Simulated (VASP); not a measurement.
Input of a VASP 6.6.1 run:

File POSCAR:

```
NiPdO4
1.0
   -2.6063600000      0.0052860000      2.6249360000
    2.5880520000      0.0055570000      2.6066270000
    0.0002710000      5.2209520000      0.0108440000
Pd Ni O
1 1 4
Direct
    0.0045400000      0.9785920000      0.0038130000
    0.5083410000      0.5003710000      0.5012060000
    0.9900690000      0.4821580000      0.2477410000
    0.4887270000      0.9768070000      0.7422050000
    0.0064210000      0.5048750000      0.7401140000
    0.5173120000      0.0012260000      0.2676060000
```

The input INCAR.step1:

```
SYSTEM = NiPdO4
PREC = Accurate ; ENCUT = 520
ISMEAR = -5 ; SIGMA = 0.1
LREAL = .FALSE. ; LASPH = .TRUE.
NELM = 150 ; ISPIN = 2
MAGMOM = -0.4 -1.6 -0.4 -0.5 -0.4 -0.5 ; LMAXMIX = 4
NELECT = 46.0 ; NBANDS = 35
GGA = PE ; ALGO = Normal
EDIFF = 1E-4 ; LWAVE = .TRUE.
LCHARG = .FALSE.
```

Contents of INCAR.step2:

```
SYSTEM = NiPdO4
PREC = Accurate ; ENCUT = 520
EDIFF = 1E-6 ; ISMEAR = -5
SIGMA = 0.1 ; LREAL = .FALSE.
LASPH = .TRUE. ; NELM = 150
ALGO = Normal ; ISIF = 2
LWAVE = .FALSE. ; LCHARG = .TRUE.
ISPIN = 2 ; MAGMOM = -0.4 -1.6 -0.4 -0.5 -0.4 -0.5
LORBIT = 11 ; LMAXMIX = 4
METAGGA = R2SCAN ; LMIXTAU = .TRUE.
LELF = .TRUE. ; LVHAR = .TRUE.
NELECT = 46.0 ; NBANDS = 35
ISTART = 1
```

The input KPOINTS:

```
Automatic mesh
0
Gamma
  5 5 4
  0.5 0.5 0
```

Potentials or basis: VASP PAW PBE potentials, release 64 (Pd, Ni, O).

Run with:

```bash
$ cat potpaw_PBE.64/Pd/POTCAR potpaw_PBE.64/Ni/POTCAR potpaw_PBE.64/O/POTCAR > POTCAR
$ cp INCAR.step1 INCAR
$ mpirun -np 1 vasp_std > vasp.out
$ cp INCAR.step2 INCAR
$ mpirun -np 1 vasp_std > vasp.out
```

Problem. Estimate the net moment.

Solution. -3.81 μB per cell.

Problem. Predict the site moments.

Solution. Pd -0.44; Ni -1.56; O -0.37, -0.45, -0.41, -0.42 μB.

Problem. Predict the largest force.

Solution. 0.511 eV/Å.

Forces in eV/Å, atoms in the order of the input:
```
Pd   0.380 -0.180  0.161
Ni  -0.004  0.030  0.031
O   -0.486  0.048  0.148
O    0.365  0.196  0.132
O    0.105 -0.017 -0.279
O   -0.361 -0.077 -0.193
```

Caveat: the cell carries a net charge on a neutralising background, which shifts energy and pressure; the PAW data sets were made with another functional, which shifts forces and pressure a little; tetrahedron occupations give inexact forces and stress in metals.

The r2SCAN single point behind this (6 atoms in its input) took 13 min on one MPI rank of AMD EPYC 9R45 (Zen 5). The host was shared with other jobs, which can slow a run.
